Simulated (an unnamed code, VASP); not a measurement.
## Two plane-wave programs on Be

```
Be
1.0
     2.25680    0.00000    0.00000
    -1.12840    1.95444    0.00000
     0.00000    0.00000    3.55435
Be
2
Direct
  0.33333 0.66667 0.25000
  0.66667 0.33333 0.75000
```

Alike in both runs: functional PBEsol; k mesh 24 × 24 × 14; occupations fermi-dirac, width 0.1 eV; no spin polarisation.

The unnamed code relaxed the structure, and its values are those at the end. VASP's run is a single point on that final structure, the one shown.

|  | VASP | unnamed code |
| --- | --- | --- |
| version | VASP 6.6.1 | unnamed code |
| potentials or method | VASP PAW PBE potentials, release 64 (Be) | PAW with the unnamed code's default frozen-core files, scalar-relativistic |
| plane-wave cutoff (eV) | 520 | 420 |
| valence electrons in the cell | 4 | 4 |

```tsv
	VASP	unnamed code	unnamed code less VASP
pressure (GPa)	0.4	0.0	-0.38
```

VASP's potentials were made for PBE, not for PBEsol. The functional is the same, so the differences come from potentials, cutoffs and numerics.

Cost of the runs:

- unnamed code: 9.4 s of wall time on 1 thread of an Intel Xeon Platinum 8488C (Sapphire Rapids), started by `dft run input.yaml --threads 1 --pin off --max-ram 3072MiB --backend cpu --events-out ev --progress --plain --runs-dir out`.

Each run was timed once on a host shared with other jobs, which can slow it. The unnamed code's time covers its whole relaxation, of 6 steps. The unnamed code was a development build. These times show the scale of the cost.
